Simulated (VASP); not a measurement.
Zr2O: single point with PBE

Zr2O:

```xyz
3
Lattice="3.2914 0.0000 0.0000 0.0000 3.2914 0.0000 0.0000 0.0000 4.2418" Properties=species:S:1:pos:R:3 pbc="T T T"
Zr    1.6457    0.0000    0.0000
Zr    0.0000    1.6457    0.0000
O     1.6457    1.6457    0.0000
```

```yaml
Program: VASP 6.6.1
Task: single point
Functional: PBE
Potentials_or_basis: VASP PAW PBE potentials, release 64 (Zr_sv, O)
Cutoff: 520 eV
k_mesh: 6 × 6 × 4
Occupations: gaussian, width 0.1 eV
Spin: no spin polarisation
Dipole_correction: no
Further_INCAR_settings: ALGO = Normal; EDIFF = 1e-07; NBANDS = 22
```

The pressure is 223.7 GPa. The band gap on the k mesh is zero (band 15 reaches 12.11 eV, above the bottom of band 16 at 8.34 eV).

Stress tensor (GPa, compression positive):
```
340.26   0.00   0.00
  0.00 340.26   0.00
  0.00   0.00  -9.56
```

Levels at points of the mesh, in eV from the Fermi level:
```csv
k point,band 13,band 14,band 15,band 16,band 17,band 18
"(0.00, 0.00, 0.00)",-3.76,-1.86,-1.86,-1.16,-1.16,4.54
"(0.50, 0.00, 0.00)",-1.29,-0.95,0.17,1.02,1.15,2.38
"(0.50, 0.50, 0.00)",-3.09,0.55,0.55,0.92,0.92,3.19
"(0.00, 0.00, 0.50)",-1.85,-1.85,-1.50,-1.50,-0.85,-0.26
"(0.50, 0.00, 0.50)",-1.36,0.75,1.19,2.06,2.14,2.51
"(0.50, 0.50, 0.50)",-3.79,0.56,0.56,3.81,3.81,4.83
```

Wall time 23 s on 1 thread of Intel Xeon 6975P-C (shared host), peak memory 0.16 GiB.

Caveat: the k points lie up to 0.37 Å⁻¹ apart.
